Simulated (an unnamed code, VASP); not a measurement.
# C: VASP beside the unnamed code

INCAR

```
ALGO = Normal
EDIFF = 1E-8
ENCUT = 520
GGA = PS
ISIF = 2
ISMEAR = -1
LASPH = True
LCHARG = False
LEFG = True
LREAL = False
LWAVE = False
NBANDS = 11
NELM = 80
PREC = Accurate
SIGMA = 0.03
```

File KPOINTS:

```
k-points
0
Gamma
  17 17 17
```

Contents of POSCAR:

```
C
1.0
    1.2034658196      0.6948213149      3.3470108394
   -1.2034658196      0.6948213149      3.3470108394
    0.0000000000     -1.3896426297      3.3470108394
C
2
Direct
    0.1640000000      0.1640000000      0.1640000000
    0.8360000000      0.8360000000      0.8360000000
```

Input for the unnamed code:

```yaml
crystal:
  lattice:
    - [1.2034658196, 0.6948213149, 3.3470108394]
    - [-1.2034658196, 0.6948213149, 3.3470108394]
    - [0.0, -1.3896426297, 3.3470108394]
  atoms:
    - { symbol: C, position: [0.164, 0.164, 0.164] }
    - { symbol: C, position: [0.836, 0.836, 0.836] }
kpoints:
  mp_grid: { grid: [17, 17, 17] }
scf:
  occupations: { method: fermi_dirac, width: 0.03 }
hamiltonian:
  xc: pbesol
  pseudopotentials: { kind: all_electron, datasets: crystal }
output:
  forces: true
  stress: true
  eigenvalues: true
  efg: { contact_densities: true }
```

Change from the starting cell: equal xx and yy strain of -2 %, crystal datasets.

Alike in both runs: task electric field gradients; functional PBEsol; k mesh 17 × 17 × 17; occupations fermi-dirac, width 0.03 eV; no spin polarisation.

|  | VASP | unnamed code |
| --- | --- | --- |
| version | VASP 6.6.1 | unnamed code |
| potentials or method | VASP PAW PBE potentials, release 64 (C), cutoff 520 eV | all-electron PAW with datasets made for the crystal, scalar-relativistic |

|  | VASP | unnamed code | unnamed code less VASP |
| --- | --- | --- | --- |
| pressure (GPa) | 20.6 | 19.8 | -0.80 |
| traceless stress, the component that is largest in VASP (GPa) | -19.78 | -18.89 | +0.892 |
| rms of the force components (eV/Å) | 0.495 | 0.498 | +0.0029 |
| size of Vzz on the site where it differs most (V/Å²) | 35.5 | 29.8 | -5.70 |

VASP's potentials were made for PBE, not for PBEsol. Atom by atom the forces differ by 0.003 eV/Å (rms over components). The unnamed code ran all-electron here, and VASP with PAW potentials.

Time and hardware:

|  | VASP | unnamed code |
| --- | --- | --- |
| wall time | not given | 11 s |
| run on | 1 core | 1 thread |
| processor | AMD EPYC 9R45 (Zen 5) | Intel Xeon 6975P-C (Granite Rapids) |
| launch command | `mpirun -np 1 vasp_std > vasp.out` | `dft run input.yaml --threads 1 --pin off --max-ram 3072MiB --backend cpu --events-out ev --progress --plain --runs-dir out` |

Each run was timed once on a host shared with other jobs, which can slow it. A time includes anything else that the run computed. The unnamed code was a development build. These times show the scale of the cost.
